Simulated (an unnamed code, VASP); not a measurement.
**SiC: VASP beside the unnamed code**

File INCAR:

```
PREC = Accurate
ENCUT = 600
EDIFF = 1E-6
ISMEAR = 0
SIGMA = 0.2
LREAL = False
LASPH = True
NELM = 80
ALGO = Normal
ISIF = 3
LWAVE = False
LCHARG = False
GGA = PE
IBRION = 2
NSW = 80
EDIFFG = -0.025
```

The input KPOINTS:

```
Automatic mesh
0
Gamma
  8 8 6
```

POSCAR

```
SiC
1.0
   -1.4764879133      1.4775435155      2.0405164705
   -1.5026736495     -1.4397950419      1.9952960631
    2.8622489831      0.0901199459      3.9531207399
Si C
2 2
Direct
    0.2589797734      0.2622667488      0.2748089684
    0.7034897661      0.8032296507      0.7571719581
    0.5624850396      0.4521943627      0.4657151994
   -0.0249545791     -0.0176907623      0.0023038741
```

Input for the unnamed code:

```yaml
crystal:
  lattice:
    - [-1.4764879133, 1.4775435155, 2.0405164705]
    - [-1.5026736495, -1.4397950419, 1.9952960631]
    - [2.8622489831, 0.0901199459, 3.9531207399]
  atoms:
    - { symbol: Si, position: [0.2589797734, 0.2622667488, 0.2748089684] }
    - { symbol: Si, position: [0.7034897661, 0.8032296507, 0.7571719581] }
    - { symbol: C, position: [0.5624850396, 0.4521943627, 0.4657151994] }
    - { symbol: C, position: [-0.0249545791, -0.0176907623, 0.0023038741] }
basis:
  ecutwfc: 420
kpoints:
  mp_grid: { grid: [8, 8, 6] }
hamiltonian:
  xc: pbe
scf:
  occupations: { method: gaussian, width: 0.2 }
  lower_state_search: "off"
output:
  forces: true
  stress: true
  eigenvalues: true
relax:
  adjacent_minimum: "off"
  f_tol: 0.025
  max_steps: 60
  cell: { stress_tol: 0.25 }
```

Change from the starting cell: cell x2, atoms moved at random (sigma 0.15 Å) and cell strained at random (1.5 %), then relaxed without symmetry.

Alike in both runs: task relaxation of cell and atoms; functional PBE; k mesh 8 × 8 × 6; occupations gaussian, width 0.2 eV; no spin polarisation.

|  | VASP | unnamed code |
| --- | --- | --- |
| version | VASP 6.6.1 | unnamed code |
| potentials or method | VASP PAW PBE potentials, release 64 (Si, C) | scalar-relativistic, plane waves, PAW |
| plane-wave cutoff (eV) | 600 | 420 |
| valence electrons in the cell | 16 | 16 |

|  | VASP | unnamed code | unnamed code less VASP |
| --- | --- | --- | --- |
| gap on the k mesh at the Fermi level, each at its own relaxed structure (eV) | none | none | - |
| relaxed volume (Å³/atom) | 8.36 | 8.36 | 0.000 |
| relaxed length of the cell vector where the two differ most in proportion (Å) | 4.973 | 4.971 | -0.0019 |

A gap of «none» marks a metal or a gap that the smearing closes.

Cost of the runs:

- unnamed code: 49 s of wall time on 1 thread of an Arm Neoverse V2, started by `dft run input.yaml --threads 1 --pin off --max-ram 2560MiB --backend cpu --events-out ev --progress --plain --runs-dir out`.

Each time is that of a single run on a shared host, so it is rough. The unnamed code's time covers its whole relaxation, of 6 steps. The unnamed code was a development build.
